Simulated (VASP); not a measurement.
# Al6N (Im-3m) in VASP: a series of runs, part 2 of 2

VASP 6.6.1. Earlier steps stand in the parts before.

## (3) Relaxation of cell and atoms, PBE

This run uses another cell than the first one, of 19.81 Å³/atom.

INCAR reads:

```
SYSTEM = Al6N
  PREC = Accurate
  ENCUT = 600
  EDIFF = 1E-7
  ISMEAR = 0
  SIGMA = 0.2
  LREAL = .FALSE.
  LASPH = .TRUE.
  NELM = 120
  ALGO = Normal
  ISIF = 3
  LWAVE = .FALSE.
  LCHARG = .FALSE.
  GGA = PE
  IBRION = 2
  NSW = 36
  EDIFFG = -0.08
  GGA_COMPAT = .FALSE.
  NELMIN = 4
```

KPOINTS reads:

```
Automatic mesh
0
G
  4 4 4
  0 0 0
```

POSCAR reads:

```
Al6N
1.0
   -3.2607172000      3.2607172000      3.2607172000
    3.2607172000     -3.2607172000      3.2607172000
    3.2607172000      3.2607172000     -3.2607172000
Al N
6 1
Direct
    0.7106712500      0.7106712500      0.0000000000
    0.2893287500      0.2893287500      0.0000000000
    0.0000000000      0.2893287500      0.2893287500
    0.0000000000      0.7106712500      0.7106712500
    0.7106712500      0.0000000000      0.7106712500
    0.2893287500      0.0000000000      0.2893287500
    0.0000000000      0.0000000000      0.0000000000
```

Potentials or basis: VASP PAW PBE potentials, release 64 (Al, N).

The run is started by

```console
$ cat potpaw_PBE.64/Al/POTCAR potpaw_PBE.64/N/POTCAR > POTCAR
$ mpirun -np 1 vasp_std > vasp.out
```

OUTCAR:

```text
SYSTEM = Al6N
   PREC = Accurate
   ENCUT = 600
   EDIFF = 1E-7
   ISMEAR = 0
   LREAL = .FALSE.
   LASPH = .TRUE.
   NELM = 120
   ISIF = 3
   GGA = PE
   IBRION = 2
   NSW = 36
   EDIFFG = -0.08
   NELMIN = 4

 ion  position               nearest neighbor table
   1  0.711  0.711  0.000-   7 1.89   3 2.67   4 2.67   5 2.67   6 2.67   2 2.75
   2  0.289  0.289  0.000-   7 1.89   6 2.67   3 2.67   4 2.67   5 2.67   1 2.75
   3  0.000  0.289  0.289-   7 1.89   6 2.67   2 2.67   5 2.67   1 2.67   4 2.75
   4  0.000  0.711  0.711-   7 1.89   6 2.67   1 2.67   5 2.67   2 2.67   3 2.75
   5  0.711  0.000  0.711-   7 1.89   3 2.67   1 2.67   4 2.67   2 2.67   6 2.75
   6  0.289  0.000  0.289-   7 1.89   3 2.67   2 2.67   4 2.67   1 2.67   5 2.75
   7  0.000  0.000  0.000-   1 1.89   2 1.89   3 1.89   4 1.89   5 1.89   6 1.89

  LATTYP: Found a body centered cubic cell.
 ALAT       =     6.5214344000

  Lattice vectors:

 A1 = (  -3.2607172000,   3.2607172000,   3.2607172000)
 A2 = (   3.2607172000,  -3.2607172000,   3.2607172000)
 A3 = (   3.2607172000,   3.2607172000,  -3.2607172000)

Analysis of symmetry for initial positions (statically):
=====================================================================
 Subroutine PRICEL returns:
 Original cell was already a primitive cell.

 Routine SETGRP: Setting up the symmetry group for a
 body centered cubic supercell.

 Subroutine GETGRP returns: Found 48 space group operations
 (whereof 48 operations were pure point group operations)
 out of a pool of 48 trial point group operations.

The static configuration has the point symmetry O_h .

Analysis of symmetry for dynamics (positions and initial velocities):
=====================================================================
 Subroutine PRICEL returns:
 Original cell was already a primitive cell.

 Routine SETGRP: Setting up the symmetry group for a
 body centered cubic supercell.

 Subroutine GETGRP returns: Found 48 space group operations
 (whereof 48 operations were pure point group operations)
[... 110 lines left out ...]
   ISMEAR =     0;   SIGMA  =   0.20  broadening in eV -4-tet -1-fermi 0-gaus
   EFERMI_NEDOS =   21; number of points for ismear=-14 and -15
   IALGO  =     38    algorithm
   IMIX   =      4    mixing-type and parameters
     AMIX     =   0.40;   BMIX     =  1.00
     AMIX_MAG =   1.60;   BMIX_MAG =  1.00
  volume/ion in A,a.u.               =      19.81       133.69
  Fermi-wavevector in a.u.,A,eV,Ry     =   0.899465  1.699743 11.007623  0.809037
  Thomas-Fermi vector in A             =   2.022302
   LORBIT       =      0    0 simple, 1 ext, 2 COOP (PROOUT), +10 PAW based schemes
   GGA     = PE    functional components
   LHFCALC =     F    Hartree Fock is set to
   AEXX    =    0.0000 exact exchange contribution
   IVDW    =     0    specifies the selected vdW correction
   LEPSILON=     F    determine dielectric tensor
   LRPA    =     F    only Hartree local field effects (RPA)
 conjugate gradient relaxation of ions
 non-spin polarized calculation
 Gauss-broadening in eV      SIGMA  =   0.20
  energy-cutoff  :      600.00
  volume of cell :      138.68
 maximum number of plane-waves:      4664
 NGX is ok and might be reduce to    48

--------------------------------------- Ionic step        1  -------------------------------------------

 number of electron      22.9999998 magnetization

 Free energy of the ion-electron system (eV)
  ---------------------------------------------------
  ext. energy  EPLUGINS =         0.00000000
  ---------------------------------------------------
  free energy    TOTEN  =       -25.46594825 eV

  energy without entropy =      -25.37279905  energy(sigma->0) =      -25.41937365

------------------------ aborting loop because EDIFF is reached ----------------------------------------

  FORCE on cell =-STRESS in cart. coord.  units (eV):
  Direction    XX          YY          ZZ          XY          YZ          ZX
  --------------------------------------------------------------------------------------
  -------------------------------------------------------------------------------------
  Total        5.4547277      5.4547277      5.4547277      0.0000000     -0.0000000      0.0000000
  in kB       63.0208513     63.0208513     63.0208513      0.0000000     -0.0000000      0.0000000
  external PRESSURE =      63.0208513 kB  Pullay stress =       0.0000000 kB
[... 233 lines left out ...]
--------------------------------------- Ionic step        7  -------------------------------------------

 number of electron      22.9999999 magnetization

 Free energy of the ion-electron system (eV)
  ---------------------------------------------------
  ext. energy  EPLUGINS =         0.00000000
  ---------------------------------------------------
  free energy    TOTEN  =       -27.06883411 eV

  energy without entropy =      -27.05542650  energy(sigma->0) =      -27.06213030

 E-fermi :   5.6868     XC(G=0):  -9.2962

 val. band max:        5.3894635745   @ k =   0.5000   0.0000   0.0000
 cond. band min:       5.8300774298   @ k =   0.2500   0.2500   0.2500
 fundamental gap:      0.4406138552
 Fermi energy:         5.6868187325

 k-point     1 :       0.0000    0.0000    0.0000
  band No.  band energies     occupation
      1     -11.9246      2.00000
      2      -2.3301      2.00000
      3      -2.1780      2.00000
      4      -2.1780      2.00000
      5      -2.1780      2.00000
      6       2.0387      2.00000
      7       2.0387      2.00000
      8       4.0415      2.00000
      9       4.0415      2.00000
     10       4.0415      2.00000
     11       4.3357      2.00000
     12       4.3357      2.00000
     13       4.3357      2.00000
     14       6.5786      0.00000
[... 159 lines left out ...]
  FREE ENERGIE OF THE ION-ELECTRON SYSTEM (eV)
  ---------------------------------------------------
  free  energy   TOTEN  =       -27.0688341072 eV

  energy  without entropy=      -27.0554265015  energy(sigma->0) =      -27.06213030

 reached required accuracy - stopping structural energy minimisation
```

OSZICAR:

```text
N       E                     dE             d eps       ncg     rms          rms(c)
DAV:   1     0.658529948961E+02    0.65853E+02   -0.85937E+03   240   0.131E+03
DAV:   2    -0.174496869366E+02   -0.83303E+02   -0.81865E+02   326   0.172E+02
DAV:   3    -0.290874033529E+02   -0.11638E+02   -0.11555E+02   303   0.655E+01
[... 84 lines left out ...]
DAV:   4    -0.270688634531E+02    0.18651E-04   -0.54968E-04   296   0.145E-01    0.326E-02
DAV:   5    -0.270688336044E+02    0.29849E-04   -0.19833E-04   326   0.109E-01    0.850E-03
DAV:   6    -0.270688349585E+02   -0.13541E-05   -0.29934E-05   247   0.407E-02    0.632E-03
DAV:   7    -0.270688341087E+02    0.84982E-06   -0.52039E-06   275   0.156E-02    0.122E-03
DAV:   8    -0.270688341072E+02    0.15372E-08   -0.31612E-07   195   0.574E-03
   7 F= -.27068834E+02 E0= -.27062130E+02  d E =-.204412E-01
```

It took 4.1 min on 1 thread of Intel Xeon (Emerald Rapids), shared host; peak memory 0.33 GiB.

What came out:

- Free energy: -27.0688 eV
- Relaxed volume: 19.35 Å³/atom
- Relaxed cell: a = 5.603 Å, b = 5.603 Å, c = 5.603 Å, α = 109.47°, β = 109.47°, γ = 109.47°
- Space group after relaxing (to 0.1 Å): Im-3m (No. 229)
- Energy gained by relaxing: 229.0 meV/atom
- Ionic steps: 7
- Pressure after relaxing: -0.1 GPa
- Largest force after relaxing: 0.024 eV/Å
- Band gap on the k mesh: zero (an odd number of electrons rules out a gap without spin polarisation)

Forces on the atoms (eV/Å):
```
Al   0.000  0.000 -0.024
Al   0.000  0.000  0.024
Al   0.024  0.000  0.000
Al  -0.024  0.000  0.000
Al   0.000 -0.024  0.000
Al   0.000  0.024  0.000
N    0.000  0.000  0.000
```

The path:
```
step  energy change (eV)  largest force (eV/Å)  pressure (GPa)  volume (Å³)
   1              0.0000                3.3533            6.30       138.68
   2             -1.1668                0.5096           -5.97       154.91
   3             -1.3311                0.3858           -4.08       150.33
   4             -1.5608                0.0765           -2.25       140.95
   5             -1.5824                0.3244           -1.29       137.78
   6             -1.5993                0.1751            0.42       134.49
   7             -1.6029                0.0243           -0.11       135.43
```

Final structure:
```
Al N
1.0
    -3.23511    3.23511    3.23511
     3.23511   -3.23511    3.23511
     3.23511    3.23511   -3.23511
Al N
6 1
Direct
  0.68732 0.68732 0.00000
  0.31268 0.31268 0.00000
  0.00000 0.31268 0.31268
  0.00000 0.68732 0.68732
  0.68732 0.00000 0.68732
  0.31268 0.00000 0.31268
  0.00000 0.00000 0.00000
```

Levels at points of the mesh, in eV from the Fermi level:
| k point | band 7 | band 8 | band 9 | band 10 | band 11 | band 12 | band 13 | band 14 | band 15 |
| --- | --- | --- | --- | --- | --- | --- | --- | --- | --- |
| (0.00, 0.00, 0.00) | -3.65 | -1.65 | -1.65 | -1.65 | -1.35 | -1.35 | -1.35 | 0.89 | 0.89 |
| (0.50, 0.00, 0.00) | -3.66 | -3.16 | -2.62 | -0.68 | -0.30 | -0.30 | 0.17 | 1.08 | 1.13 |
| (0.50, 0.50, 0.50) | -3.87 | -2.61 | -2.61 | -2.61 | 0.41 | 0.41 | 0.41 | 1.42 | 2.97 |

The gap in the log of VASP goes by the Fermi energy; the results here count the filled bands.